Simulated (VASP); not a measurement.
In2O3, 20 atoms in the cell. Symmetry: R-3c, No. 167, trigonal system. Conventional cell: a = 5.462 Å, b = 5.462 Å, c = 14.372 Å, α = 90.00°, β = 90.00°, γ = 120.00°. In (site symmetry 3) has 6 O at 2.11 to 2.24 Å within 2.8 Å. O (site symmetry 2) has 4 In at 2.11 to 2.24 Å and 8 O at 2.80 to 3.08 Å within 3.1 Å. 

| Quantity | Value |
| --- | --- |
| Program | VASP 6.6.1 |
| Task | single point |
| Functional | LDA |
| Potentials or basis | VASP PAW LDA potentials, release 64 (In_d, O) |
| Cutoff | 520 eV |
| k mesh | 6 × 6 × 3 |
| Occupations | gaussian, width 0.05 eV |
| Spin | no spin polarisation |
| Dipole correction | no |
| Further INCAR settings | LREAL = Auto; ALGO = Normal; EDIFF = 1e-06; NBANDS = 104; ISYM = 0 |

Potentials or basis: VASP PAW LDA potentials, release 64 (In_d, O).

Command:

```console
$ cat potpaw_LDA.64/In_d/POTCAR potpaw_LDA.64/O/POTCAR > POTCAR
$ mpirun -np 2 vasp_std > vasp.out
```

Hardware: 2 MPI ranks on Intel(R) Xeon(R) Platinum 8488C (Sapphire Rapids), with other jobs on the host.

**Question.** Estimate the wall time of this run.

**Answer.** It took 31 min on 2 MPI ranks on Intel(R) Xeon(R) Platinum 8488C (Sapphire Rapids), on a shared host, peak memory 0.87 GiB a rank. Counts: scf iterations 14, k points 56.
